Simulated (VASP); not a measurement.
# OsClF in VASP: notebook

OsClF is run at these levels: PBE, r2SCAN; tasks: single point.

Program: VASP 6.6.1. These are calculated values, not measurements. Logs are shortened: lines on timing, memory, paths and dates and some standing lists are left out, and cuts for length are marked.

## 1. The cell of the first run

The cell holds a slab with vacuum, 3 atoms: a = 3.475 Å, b = 3.475 Å, c = 29.015 Å, α = 90.00°, β = 90.00°, γ = 120.00°.

## 2. Single point, PBE

INCAR

```
PREC = Accurate
ENCUT = 520
EDIFF = 1E-6
ISMEAR = 0
SIGMA = 0.01
LREAL = False
LASPH = True
NELM = 80
ALGO = Normal
ISIF = 2
LWAVE = False
LCHARG = False
LDIPOL = True
IDIPOL = 3
DIPOL = 0.5 0.5 0.310
GGA = PE
NBANDS = 18
```

KPOINTS

```
Automatic mesh
0
Gamma
  12 12 1
```

POSCAR

```
OsClF
1.0
    3.4752870170      0.0000000000      0.0000000000
   -1.7376435085      3.0096868422      0.0000000000
    0.0000000000      0.0000000000     29.0149698496
Os F Cl
1 1 1
Direct
    0.0000000000      0.0000000000      0.3107366903
    0.3333333333      0.6666666667      0.3458200925
    0.6666666667      0.3333333333      0.2739973463
```

Potentials or basis: VASP PAW PBE potentials, release 64 (Os, F, Cl).

Started as:

```sh
cat potpaw_PBE.64/Os/POTCAR potpaw_PBE.64/F/POTCAR potpaw_PBE.64/Cl/POTCAR > POTCAR
mpirun -np 1 vasp_std > vasp.out
```

OUTCAR:

```text
PREC = Accurate
   ENCUT = 520
   EDIFF = 1E-6
   ISMEAR = 0
   LREAL = False
   LASPH = True
   NELM = 80
   ISIF = 2
   GGA = PE

 ion  position               nearest neighbor table
   1  0.000  0.000  0.311-   2 2.25   2 2.25   2 2.25   3 2.27   3 2.27   3 2.27
   2  0.333  0.667  0.346-   1 2.25   1 2.25   1 2.25
   3  0.667  0.333  0.274-   1 2.27   1 2.27   1 2.27

  LATTYP: Found a hexagonal cell.
 ALAT       =     3.4752870170
 C/A-ratio  =     8.3489420320

  Lattice vectors:

 A1 = (   3.4752870170,   0.0000000000,   0.0000000000)
 A2 = (  -1.7376435085,   3.0096868422,   0.0000000000)
 A3 = (   0.0000000000,   0.0000000000,  29.0149698496)

Analysis of symmetry for initial positions (statically):
=====================================================================
 Subroutine PRICEL returns:
 Original cell was already a primitive cell.

 Routine SETGRP: Setting up the symmetry group for a
 hexagonal supercell.

 Subroutine GETGRP returns: Found  6 space group operations
 (whereof  6 operations were pure point group operations)
 out of a pool of 24 trial point group operations.

The static configuration has the point symmetry C_3v.

Analysis of symmetry for dynamics (positions and initial velocities):
=====================================================================
 Subroutine PRICEL returns:
 Original cell was already a primitive cell.

 Routine SETGRP: Setting up the symmetry group for a
 hexagonal supercell.

 Subroutine GETGRP returns: Found  6 space group operations
 (whereof  6 operations were pure point group operations)
 out of a pool of 24 trial point group operations.

The dynamic configuration has the point symmetry C_3v.

 Subroutine INISYM returns: Found  6 space group operations
 (whereof  6 operations are pure point group operations),
 and found     1 'primitive' translations

----------------------------------------------------------------------------------------

                                     Primitive cell

  volume of cell :     303.4828

  direct lattice vectors                    reciprocal lattice vectors
     3.475287017  0.000000000  0.000000000     0.287746018  0.166130241  0.000000000
    -1.737643508  3.009686842  0.000000000     0.000000000  0.332260482  0.000000000
     0.000000000  0.000000000 29.014969850     0.000000000  0.000000000  0.034464968

  length of vectors
     3.475287017  3.475287017 29.014969850     0.332260482  0.332260482  0.034464968
[... 83 lines left out ...]
   ISIF   =      2    stress and relaxation
   ISYM   =      2    0-nonsym 1-usesym 2-fastsym
   POTIM  = 0.5000    time-step for ionic-motion
   TEBEG  =    0.0;   TEEND  =   0.0 temperature during run
   PSTRESS=    0.0 pullay stress
   NELECT =      22.0000    total number of electrons
   NUPDOWN=      -1.0000    fix difference up-down
   EMIN   =  10.00;   EMAX   =-10.00  energy-range for DOS
   EFERMI =   0.00;   METHOD = LEGACY
   ISMEAR =     0;   SIGMA  =   0.01  broadening in eV -4-tet -1-fermi 0-gaus
   EFERMI_NEDOS =   21; number of points for ismear=-14 and -15
   IALGO  =     38    algorithm
   IMIX   =      4    mixing-type and parameters
     AMIX     =   0.40;   BMIX     =  1.00
     AMIX_MAG =   1.60;   BMIX_MAG =  1.00
  volume/ion in A,a.u.               =     101.16       682.67
  Fermi-wavevector in a.u.,A,eV,Ry     =   0.682607  1.289941  6.339674  0.465953
  Thomas-Fermi vector in A             =   1.761730
   LORBIT       =      0    0 simple, 1 ext, 2 COOP (PROOUT), +10 PAW based schemes
   GGA     = PE    functional components
   LHFCALC =     F    Hartree Fock is set to
   AEXX    =    0.0000 exact exchange contribution
   IVDW    =     0    specifies the selected vdW correction
   LEPSILON=     F    determine dielectric tensor
   LRPA    =     F    only Hartree local field effects (RPA)
 non-spin polarized calculation
 Gauss-broadening in eV      SIGMA  =   0.01
  energy-cutoff  :      520.00
  volume of cell :      303.48
 maximum number of plane-waves:      8243
 NGX is ok and might be reduce to    28
   NGX = 13   NGY = 13   NGZ =107

 dipolmoment           0.000000      0.000000     -0.000000 electrons x Angstroem

 number of electron      22.0000004 magnetization

 dipolmoment           0.000000      0.000000      0.076257 electrons x Angstroem

 Free energy of the ion-electron system (eV)
  ---------------------------------------------------
  ext. energy  EPLUGINS =         0.00000000
  ---------------------------------------------------
  free energy    TOTEN  =       -15.15527212 eV

  energy without entropy =      -15.15527212  energy(sigma->0) =      -15.15527212

 E-fermi :  -3.2243     XC(G=0):  -2.0013

 val. band max:       -3.3073759069   @ k =   0.0833   0.0833   0.0000
 cond. band min:      -1.9091142076   @ k =   0.2500   0.1667   0.0000
 fundamental gap:      1.3982616993
 Fermi energy:        -3.2243102850

 k-point     1 :       0.0000    0.0000    0.0000
  band No.  band energies     occupation
      1     -27.6351      2.00000
      2     -21.6810      2.00000
      3     -10.9449      2.00000
      4     -10.9449      2.00000
      5     -10.8568      2.00000
      6      -8.3710      2.00000
[... 376 lines left out ...]
      5     -10.2578      2.00000
      6      -9.0789      2.00000
[... 10 lines left out ...]
     17       5.1792      0.00000
     18       6.0543      0.00000

------------------------ aborting loop because EDIFF is reached ----------------------------------------

 vacuum level on the upper side and lower side of the slab       (xc-potential included)         0.640        -0.655

  FORCE on cell =-STRESS in cart. coord.  units (eV):
  Direction    XX          YY          ZZ          XY          YZ          ZX
  --------------------------------------------------------------------------------------
  -------------------------------------------------------------------------------------
  Total        1.0747560      1.0747560      0.3957099     -0.0000000      0.0000000      0.0000000
  in kB        5.6739611      5.6739611      2.0890717     -0.0000000      0.0000000      0.0000000
  external PRESSURE =       4.4789980 kB  Pullay stress =       0.0000000 kB

 VOLUME and BASIS-vectors are now :
 -----------------------------------------------------------------------------
  energy-cutoff  :      520.00
  volume of cell :      303.48
      direct lattice vectors                 reciprocal lattice vectors
     3.475287017  0.000000000  0.000000000     0.287746018  0.166130241  0.000000000
    -1.737643508  3.009686842  0.000000000     0.000000000  0.332260482  0.000000000
     0.000000000  0.000000000 29.014969850     0.000000000  0.000000000  0.034464968

 POSITION                                       TOTAL-FORCE (eV/Angst)
 -----------------------------------------------------------------------------------
      0.00000      0.00000      9.01602         0.000000     -0.000000     -0.290873
     -0.00000      2.00646     10.03396        -0.000000     -0.000000      0.371073
      1.73764      1.00323      7.95002         0.000000      0.000000     -0.080199
 -----------------------------------------------------------------------------------
    total drift:                                0.000001     -0.000001      0.000958

  FREE ENERGIE OF THE ION-ELECTRON SYSTEM (eV)
  ---------------------------------------------------
  free  energy   TOTEN  =       -15.1552721188 eV

  energy  without entropy=      -15.1552721188  energy(sigma->0) =      -15.15527212

 vacuum level on the upper side and lower side of the slab         2.164         0.845
```

OSZICAR:

```text
N       E                     dE             d eps       ncg     rms          rms(c)
DAV:   1     0.200819942367E+03    0.20082E+03   -0.74776E+03   716   0.870E+02
DAV:   2     0.118060095265E+02   -0.18901E+03   -0.17836E+03  1176   0.210E+02
DAV:   3    -0.155628821037E+02   -0.27369E+02   -0.27031E+02   914   0.946E+01
[... 17 lines left out ...]
DAV:  21    -0.151552636913E+02   -0.49240E-05   -0.19313E-07   688   0.364E-03    0.120E-03
DAV:  22    -0.151552678550E+02   -0.41637E-05   -0.27583E-07   632   0.307E-03    0.492E-04
DAV:  23    -0.151552700683E+02   -0.22133E-05   -0.49906E-08   642   0.139E-03    0.884E-04
DAV:  24    -0.151552711611E+02   -0.10928E-05   -0.18857E-08   644   0.776E-04    0.544E-04
DAV:  25    -0.151552721188E+02   -0.95771E-06   -0.19363E-08   630   0.630E-04
   1 F= -.15155272E+02 E0= -.15155272E+02  d E =-.254296E-33
```

Wall time 4 min (1 thread of Oxide Virtual Turin-like, shared host); peak memory 0.44 GiB.

What came out:

```yaml
Free_energy: -15.1553 eV
Largest_force: 0.371 eV/Å
Band_gap_on_the_k_mesh: 1.40 eV, indirect (least direct gap 1.72 eV)
```

Forces on the atoms (eV/Å):
```
Os   0.000  0.000 -0.291
F    0.000  0.000  0.371
Cl   0.000  0.000 -0.080
```

Caveat: spin-orbit coupling is left out, which moves the levels of the heavy elements.

## 3. Single point, r2SCAN

POSCAR is that of step 2.

INCAR.step1

```
PREC = Accurate
ENCUT = 520
ISMEAR = 0
SIGMA = 0.01
LREAL = False
LASPH = True
NELM = 100
LDIPOL = True
IDIPOL = 3
DIPOL = 0.5 0.5 0.310
NBANDS = 18
GGA = PE
ALGO = Normal
EDIFF = 1E-4
LWAVE = True
LCHARG = False
```

INCAR.step2

```
PREC = Accurate
ENCUT = 520
EDIFF = 1E-6
ISMEAR = 0
SIGMA = 0.01
LREAL = False
LASPH = True
NELM = 100
ALGO = Normal
ISIF = 2
LWAVE = False
LCHARG = False
LDIPOL = True
IDIPOL = 3
DIPOL = 0.5 0.5 0.310
METAGGA = R2SCAN
LMIXTAU = True
NBANDS = 18
ISTART = 1
```

KPOINTS

```
regular mesh
0
Gamma
  12 12 1
```

Potentials or basis: VASP PAW PBE potentials, release 64 (Os, F, Cl).

Started as:

```sh
cat potpaw_PBE.64/Os/POTCAR potpaw_PBE.64/F/POTCAR potpaw_PBE.64/Cl/POTCAR > POTCAR
cp INCAR.step1 INCAR
mpirun -np 1 vasp_std > vasp.out
cp INCAR.step2 INCAR
mpirun -np 1 vasp_std > vasp.out
```

Wall time 14 min (1 thread of Oxide Virtual Turin-like, shared host); peak memory 0.49 GiB.

The run converged. Its results:

```yaml
Free_energy: -62.9890 eV
Largest_force: 0.196 eV/Å
Band_gap_on_the_k_mesh: 1.84 eV, indirect (least direct gap 2.13 eV)
```

Forces in eV/Å, atoms in the order of the input:
```
Os   0.000  0.000  0.130
F    0.000  0.000  0.066
Cl   0.000  0.000 -0.196
```

Levels at points of the mesh, in eV from the valence-band top:
| k point | band 9 | band 10 | band 11 | band 12 | band 13 | band 14 |
| --- | --- | --- | --- | --- | --- | --- |
| (0.00, 0.00, 0.00) | -1.36 | -1.36 | -0.04 | 2.92 | 2.92 | 3.24 |
| (0.50, 0.00, 0.00) | -1.15 | -0.51 | -0.42 | 1.91 | 2.76 | 5.42 |

Caveat: the PAW data sets were made with another functional, which shifts forces and pressure a little; spin-orbit coupling is left out, which moves the levels of the heavy elements.
